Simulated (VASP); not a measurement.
The system is BIr.

```
B Ir
1.0
     2.73593    0.00000    0.00000
     0.00000    2.73593    0.00000
     0.00000    0.00000    2.73593
B Ir
1 1
Direct
  0.50000 0.50000 0.50000
  0.00000 0.00000 0.00000
```

* Program: VASP 6.6.1
* Task: relaxation of cell and atoms
* Functional: LDA
* Potentials or basis: VASP PAW LDA potentials, release 64 (B, Ir)
* Cutoff: 500 eV
* k mesh: 10 × 10 × 10
* Occupations: fermi-dirac, width 0.05 eV
* Spin: no spin polarisation
* Hubbard terms: Ir d U = 5.0 eV

At the start: pressure -30.4 GPa; volume 10.24 Å³/atom.

Q: How do energy, volume and symmetry change on relaxing?

A: Over 7 steps the energy falls by 97.1 meV/atom and the volume is 9.30 Å³/atom (-9.2 %); space group Pm-3m (No. 221, to 0.1 Å) before and after.

Step by step:
| step | energy change (eV) | largest force (eV/Å) | pressure (GPa) | volume (Å³) |
| --- | --- | --- | --- | --- |
| 1 | 0.0000 | 0.0000 | -30.42 | 20.48 |
| 2 | 0.8296 | 0.0000 | 115.43 | 15.24 |
| 3 | -0.1932 | 0.0000 | -2.60 | 18.73 |
| 4 | -0.1942 | 0.0000 | -0.56 | 18.63 |
| 5 | -0.1943 | 0.0000 | 0.19 | 18.59 |
| 6 | -0.1943 | 0.0000 | -0.37 | 18.62 |
| 7 | -0.1943 | 0.0000 | 0.01 | 18.60 |

Final structure:
```xyz
2
Lattice="2.6495 0.0000 0.0000 0.0000 2.6495 0.0000 0.0000 0.0000 2.6495" Properties=species:S:1:pos:R:3 pbc="T T T"
B     1.3247    1.3247    1.3247
Ir    0.0000    0.0000    0.0000
```

Caveat: U without spin polarisation on a metal has little footing; the U is typed as a test and isn't derived for this compound.

The LDA+U cell relaxation behind this (2 atoms in its input) took 70 s of wall time on one MPI rank of Intel Xeon 8259CL. Launch command: `mpirun -np 1 vasp_std > vasp.out`. The host was shared, so the time is rough.
